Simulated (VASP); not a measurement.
# RbCd (Pm-3m) in VASP: a series of runs

RbCd is run at these levels: PBE; tasks: single point, relaxation of cell and atoms.

Program: VASP 6.6.1. These are calculated values, not measurements. Logs are shortened: lines on timing, memory, paths and dates and some standing lists are left out, and cuts for length are marked.

## (1) The cell of the first run

Symmetry: Pm-3m, No. 221, cubic system. Conventional cell: a = 4.550 Å, b = 4.550 Å, c = 4.550 Å, α = 90.00°, β = 90.00°, γ = 90.00°. Rb (site symmetry m-3m) has 8 Cd at 3.94 Å and 6 Rb at 4.55 Å within 5.2 Å. Within 5.2 Å of Cd (site symmetry m-3m) lie 8 Rb at 3.94 Å and 6 Cd at 4.55 Å.

## (2) Single point, PBE

The input, INCAR:

```
PREC = Accurate
ENCUT = 520
EDIFF = 1E-6
ISMEAR = 0
SIGMA = 0.2
LREAL = F
LASPH = T
NELM = 100
ALGO = Fast
ISIF = 2
LWAVE = F
LCHARG = T
GGA = PE
LELF = T
LVHAR = T
NBANDS = 29
```

The input, KPOINTS:

```
regular mesh
0
Gamma
  6 6 4
```

The input, POSCAR:

```
RbCd
1.0
    0.0000000000      4.5496686870      0.0000000000
    0.0000000000      0.0000000000      4.5496686870
    9.0993373740      0.0000000000      0.0000000000
Rb Cd
2 2
Direct
    0.5000000000      0.5000000000      0.2500000000
    0.5000000000      0.5000000000      0.7500000000
    0.0000000000      0.0000000000      0.0000000000
    0.0000000000      0.0000000000      0.5000000000
```

Potentials or basis: VASP PAW PBE potentials, release 64 (Rb_sv, Cd).

Command:

```console
cat potpaw_PBE.64/Rb_sv/POTCAR potpaw_PBE.64/Cd/POTCAR > POTCAR
mpirun -np 1 vasp_std > vasp.out
```

OUTCAR:

```text
PREC = Accurate
   ENCUT = 520
   EDIFF = 1E-6
   ISMEAR = 0
   LREAL = F
   LASPH = T
   NELM = 100
   ISIF = 2
   GGA = PE

 ion  position               nearest neighbor table
   1  0.500  0.500  0.250-   3 3.94   4 3.94   3 3.94   4 3.94   3 3.94   4 3.94   3 3.94   4 3.94
                             2 4.55   2 4.55
   2  0.500  0.500  0.750-   3 3.94   4 3.94   3 3.94   4 3.94   3 3.94   4 3.94   3 3.94   4 3.94
                             1 4.55   1 4.55
   3  0.000  0.000  0.000-   1 3.94   2 3.94   1 3.94   2 3.94   1 3.94   2 3.94   1 3.94   2 3.94

   4  0.000  0.000  0.500-   1 3.94   2 3.94   1 3.94   2 3.94   1 3.94   2 3.94   1 3.94   2 3.94

  LATTYP: Found a simple tetragonal cell.
 ALAT       =     4.5496686870
 C/A-ratio  =     2.0000000000

  Lattice vectors:

 A1 = (   0.0000000000,   4.5496686870,   0.0000000000)
 A2 = (   0.0000000000,   0.0000000000,   4.5496686870)
 A3 = (   9.0993373740,   0.0000000000,   0.0000000000)

Analysis of symmetry for initial positions (statically):
=====================================================================
 Subroutine PRICEL returns following result:

  LATTYP: Found a simple cubic cell.
 ALAT       =     4.5496686870

  Lattice vectors:

 A1 = (   0.0000000000,   4.5496686870,   0.0000000000)
 A2 = (   0.0000000000,   0.0000000000,   4.5496686870)
 A3 = (   4.5496686870,   0.0000000000,   0.0000000000)

   2 primitive cells build up your supercell.

 Routine SETGRP: Setting up the symmetry group for a
 simple tetragonal supercell.

 Subroutine GETGRP returns: Found 16 space group operations
 (whereof 16 operations were pure point group operations)
 out of a pool of 16 trial point group operations.

The static configuration has the point symmetry D_4h.

Analysis of symmetry for dynamics (positions and initial velocities):
=====================================================================
 Subroutine PRICEL returns following result:

  LATTYP: Found a simple cubic cell.
 ALAT       =     4.5496686870

  Lattice vectors:

 A1 = (   0.0000000000,   4.5496686870,   0.0000000000)
 A2 = (   0.0000000000,   0.0000000000,   4.5496686870)
 A3 = (   4.5496686870,   0.0000000000,   0.0000000000)

   2 primitive cells build up your supercell.

 Routine SETGRP: Setting up the symmetry group for a
 simple tetragonal supercell.

 Subroutine GETGRP returns: Found 16 space group operations
 (whereof 16 operations were pure point group operations)
 out of a pool of 16 trial point group operations.

The dynamic configuration has the point symmetry D_4h.

 Subroutine INISYM returns: Found 16 space group operations
 (whereof 16 operations are pure point group operations),
 and found     2 'primitive' translations

----------------------------------------------------------------------------------------

                                     Primitive cell

  volume of cell :      94.1758

  direct lattice vectors                    reciprocal lattice vectors
     0.000000000  4.549668687  0.000000000     0.000000000  0.219796224  0.000000000
     0.000000000  0.000000000  4.549668687     0.000000000  0.000000000  0.219796224
     4.549668687  0.000000000  0.000000000     0.219796224  0.000000000  0.000000000

  length of vectors
     4.549668687  4.549668687  4.549668687     0.219796224  0.219796224  0.219796224

  position of ions in fractional coordinates (direct lattice)
     0.500000000  0.500000000  0.500000000
     0.000000000  0.000000000  0.000000000

  ion indices of the primitive-cell ions
   primitive index   ion index
                 1           1
                 2           3

----------------------------------------------------------------------------------------

 KPOINTS: regular mesh

Automatic generation of k-mesh.
 Grid dimensions read from file:
 generate k-points for:    6    6    4

 Generating k-lattice:

  Cartesian coordinates                     Fractional coordinates (reciprocal lattice)
     0.000000000  0.036632704  0.000000000     0.166666667  0.000000000  0.000000000
     0.000000000  0.000000000  0.036632704     0.000000000  0.166666667  0.000000000
     0.027474528  0.000000000  0.000000000     0.000000000  0.000000000  0.250000000

  Length of vectors
     0.036632704  0.036632704  0.027474528

  Shift w.r.t. Gamma in fractional coordinates (k-lattice)
     0.000000000  0.000000000  0.000000000

 Subroutine IBZKPT returns following result:
 ===========================================

 Found     30 irreducible k-points:

 Following reciprocal coordinates:
            Coordinates               Weight
  0.000000  0.000000  0.000000      1.000000
  0.166667  0.000000  0.000000      4.000000
  0.333333  0.000000  0.000000      4.000000
  0.500000  0.000000  0.000000      2.000000
  0.166667  0.166667  0.000000      4.000000
  0.333333  0.166667  0.000000      8.000000
[... 16 lines left out ...]
  0.333333  0.000000  0.500000      4.000000
  0.500000  0.000000  0.500000      2.000000
 [... further k-points ...]
   k-points           NKPTS =     30   k-points in BZ     NKDIM =     30   number of bands    NBANDS=     29
   number of dos      NEDOS =    301   number of ions     NIONS =      4
   total plane-waves  NPLWV =  90720
   dimension x,y,z NGX =    36 NGY =   36 NGZ =   70
   dimension x,y,z NGXF=    72 NGYF=   72 NGZF=  140
   ions per type =               2   2
   NGX,Y,Z   is equivalent  to a cutoff of  13.15, 13.15, 12.79 a.u.
   NGXF,Y,Z  is equivalent  to a cutoff of  26.31, 26.31, 25.58 a.u.
 SYSTEM =  unknown system
   PREC   = accura    normal or accurate (medium, high low for compatibility)
   ISTART =      0    job   : 0-new  1-cont  2-samecut
   ICHARG =      2    charge: 1-file 2-atom 10-const
   ISPIN  =      1    spin polarized calculation?
   LNONCOLLINEAR =      F non collinear calculations
   LSORBIT =      F    spin-orbit coupling
   LASPH  =      T    aspherical Exc in radial PAW
   ENCUT  =  520.0 eV  38.22 Ry    6.18 a.u.   8.46  8.46 16.92*2*pi/ulx,y,z
   NELM   =    100;   NELMIN=  2; NELMDL= -5     # of ELM steps
   EDIFF  = 0.1E-05   stopping-criterion for ELM
   LREAL  =      F    real-space projection
   EDIFFG = 0.1E-04   stopping-criterion for IOM
   NSW    =      0    number of steps for IOM
   IBRION =     -1    ionic relax: 0-MD 1-quasi-New 2-CG
   NFREE  =      0    steps in history (QN), initial steepest desc. (CG)
   ISIF   =      2    stress and relaxation
   ISYM   =      2    0-nonsym 1-usesym 2-fastsym
   POTIM  = 0.5000    time-step for ionic-motion
   TEBEG  =    0.0;   TEEND  =   0.0 temperature during run
   PSTRESS=    0.0 pullay stress
   NELECT =      42.0000    total number of electrons
   NUPDOWN=      -1.0000    fix difference up-down
   EMIN   =  10.00;   EMAX   =-10.00  energy-range for DOS
   EFERMI =   0.00;   METHOD = LEGACY
   ISMEAR =     0;   SIGMA  =   0.20  broadening in eV -4-tet -1-fermi 0-gaus
   EFERMI_NEDOS =   21; number of points for ismear=-14 and -15
   IALGO  =     68    algorithm
   IMIX   =      4    mixing-type and parameters
     AMIX     =   0.40;   BMIX     =  1.00
     AMIX_MAG =   1.60;   BMIX_MAG =  1.00
  volume/ion in A,a.u.               =      47.09       317.76
  Fermi-wavevector in a.u.,A,eV,Ry     =   0.992738  1.876004 13.408943  0.985530
  Thomas-Fermi vector in A             =   2.124571
   LORBIT       =      0    0 simple, 1 ext, 2 COOP (PROOUT), +10 PAW based schemes
   GGA     = PE    functional components
   LHFCALC =     F    Hartree Fock is set to
   AEXX    =    0.0000 exact exchange contribution
   IVDW    =     0    specifies the selected vdW correction
   LEPSILON=     F    determine dielectric tensor
   LRPA    =     F    only Hartree local field effects (RPA)
 non-spin polarized calculation
 RMM-DIIS sequential band-by-band and
 Gauss-broadening in eV      SIGMA  =   0.20
  energy-cutoff  :      520.00
  volume of cell :      188.35
 maximum number of plane-waves:      5104
 NGX is ok and might be reduce to    36

 number of electron      41.9999993 magnetization

 Free energy of the ion-electron system (eV)
  ---------------------------------------------------
  ext. energy  EPLUGINS =         0.00000000
  ---------------------------------------------------
  free energy    TOTEN  =        -3.27186234 eV

  energy without entropy =       -3.19373893  energy(sigma->0) =       -3.23280064

 E-fermi :   0.7607     XC(G=0):  -7.3413

 val. band max:        0.7385405782   @ k =   0.3333   0.0000   0.2500
 cond. band min:       0.7635296221   @ k =   0.5000   0.1667   0.2500
 fundamental gap:      0.0249890439
 Fermi energy:         0.7606681934

 k-point     1 :       0.0000    0.0000    0.0000
  band No.  band energies     occupation
      1     -27.4786      2.00000
      2     -27.4728      2.00000
      3     -11.6981      2.00000
      4     -11.5342      2.00000
      5     -11.5342      2.00000
      6     -11.5322      2.00000
[... 21 lines left out ...]
     28       3.9011      0.00000
     29       4.0177      0.00000

 k-point     2 :       0.1667    0.0000    0.0000
  band No.  band energies     occupation
      1     -27.4772      2.00000
      2     -27.4714      2.00000
      3     -11.6899      2.00000
      4     -11.5769      2.00000
      5     -11.5599      2.00000
      6     -11.5315      2.00000
[... 21 lines left out ...]
     28       4.0301      0.00000
     29       4.4064      0.00000

 k-point     3 :       0.3333    0.0000    0.0000
  band No.  band energies     occupation
      1     -27.4743      2.00000
      2     -27.4687      2.00000
      3     -11.6733      2.00000
      4     -11.6599      2.00000
      5     -11.6319      2.00000
      6     -11.5260      2.00000
[... 638 lines left out ...]
      5     -11.5992      2.00000
      6     -11.5992      2.00000
[... 21 lines left out ...]
     28       4.1410      0.00000
     29       5.7735      0.00000

 k-point    24 :       0.5000    0.0000    0.5000
  band No.  band energies     occupation
      1     -27.4700      2.00000
      2     -27.4700      2.00000
      3     -11.6838      2.00000
      4     -11.6838      2.00000
      5     -11.5941      2.00000
      6     -11.5941      2.00000
[... 21 lines left out ...]
     28       3.9719      0.00000
     29       6.1538      0.00000

 [... further k-points ...]

------------------------ aborting loop because EDIFF is reached ----------------------------------------

  FORCE on cell =-STRESS in cart. coord.  units (eV):
  Direction    XX          YY          ZZ          XY          YZ          ZX
  --------------------------------------------------------------------------------------
  -------------------------------------------------------------------------------------
  Total       -0.1281253      0.1578334      0.1578334      0.0000000      0.0000000      0.0000000
  in kB       -1.0898740      1.3425797      1.3425797      0.0000000      0.0000000      0.0000000
  external PRESSURE =       0.5317618 kB  Pullay stress =       0.0000000 kB

 VOLUME and BASIS-vectors are now :
 -----------------------------------------------------------------------------
  energy-cutoff  :      520.00
  volume of cell :      188.35
      direct lattice vectors                 reciprocal lattice vectors
     0.000000000  4.549668687  0.000000000     0.000000000  0.219796224  0.000000000
     0.000000000  0.000000000  4.549668687     0.000000000  0.000000000  0.219796224
     9.099337374  0.000000000  0.000000000     0.109898112  0.000000000  0.000000000

 POSITION                                       TOTAL-FORCE (eV/Angst)
 -----------------------------------------------------------------------------------
      2.27483      2.27483      2.27483        -0.000000      0.000000      0.000000
      6.82450      2.27483      2.27483        -0.000000      0.000000      0.000000
      0.00000      0.00000      0.00000         0.000000     -0.000000      0.000000
      4.54967      0.00000      0.00000         0.000000     -0.000000      0.000000
 -----------------------------------------------------------------------------------
    total drift:                                0.000000      0.000000      0.000000

  FREE ENERGIE OF THE ION-ELECTRON SYSTEM (eV)
  ---------------------------------------------------
  free  energy   TOTEN  =        -3.2718623415 eV

  energy  without entropy=       -3.1937389316  energy(sigma->0) =       -3.23280064
```

Wall time 3.4 min (1 thread of Intel Xeon Platinum 8375C at 2.90GHz (Ice Lake), shared host); peak memory 0.37 GiB.

What came out:

```
Free energy            : -3.2719 eV
Pressure               : 0.1 GPa
Band gap on the k mesh : zero (bands 21 and 22 overlap by 1.34 eV)
```

Levels at points of the mesh, in eV from the Fermi level:
```csv
k point,band 17,band 18,band 19,band 20,band 21,band 22,band 23,band 24,band 25,band 26
"(0.00, 0.00, 0.00)",-8.84,-8.84,-4.62,-3.36,-1.27,2.57,2.57,2.72,2.72,3.14
"(0.50, 0.00, 0.00)",-8.83,-8.80,-3.36,-2.95,-1.27,0.32,0.33,1.93,2.72,2.72
"(0.50, 0.50, 0.00)",-8.80,-8.80,-2.95,-1.89,0.13,0.13,0.13,0.33,0.33,1.93
"(0.00, 0.00, 0.50)",-8.84,-8.84,-4.15,-4.15,0.33,0.33,2.85,2.85,2.93,2.93
"(0.50, 0.00, 0.50)",-8.82,-8.82,-3.19,-3.19,-0.68,-0.68,1.30,1.30,3.09,3.09
"(0.50, 0.50, 0.50)",-8.80,-8.80,-2.57,-2.57,0.23,0.23,0.23,0.23,1.77,1.77
```

(Continued in part 2 of 2.)

The gap in the log of VASP goes by the Fermi energy; the results here count the filled bands.